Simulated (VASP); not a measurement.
A run of VASP 6.6.1 is set up as follows.

The input INCAR:

```
PREC = Accurate
ENCUT = 500
EDIFF = 1E-6
ISMEAR = 0
SIGMA = 0.1
LREAL = F
LASPH = T
NELM = 120
ALGO = Normal
ISIF = 2
LWAVE = F
LCHARG = T
GGA = PE
LELF = T
LVHAR = T
NBANDS = 15
GGA_COMPAT = F
```

The input KPOINTS:

```
Automatic mesh
0
Gamma
  10 10 10
```

POSCAR

```
Al2Pt
1.0
    0.0000000000      2.9732435035      2.9732435035
    2.9732435035      0.0000000000      2.9732435035
    2.9732435035      2.9732435035      0.0000000000
Al Pt
2 1
Direct
    0.2500000000      0.2500000000      0.2500000000
    0.7500000000      0.7500000000      0.7500000000
    0.0000000000      0.0000000000      0.0000000000
```

Potentials or basis: VASP PAW PBE potentials, release 64 (Al, Pt).

Command:

```bash
$ cat potpaw_PBE.64/Al/POTCAR potpaw_PBE.64/Pt/POTCAR > POTCAR
$ mpirun -np 1 vasp_std > vasp.out
```

(1) Predict the pressure.

(2) What does it give for the band gap on the k mesh?

Results:

(1) -0.2 GPa.

(2) zero (bands 8 and 9 overlap by 5.38 eV).

Caveat: spin-orbit coupling is left out, which moves the levels of the heavy elements.

Time and hardware: the PBE single point behind this (3 atoms in its input) took 15 s on one MPI rank of AMD EPYC 9R45 (Zen 5). The host was shared, so the time is rough.
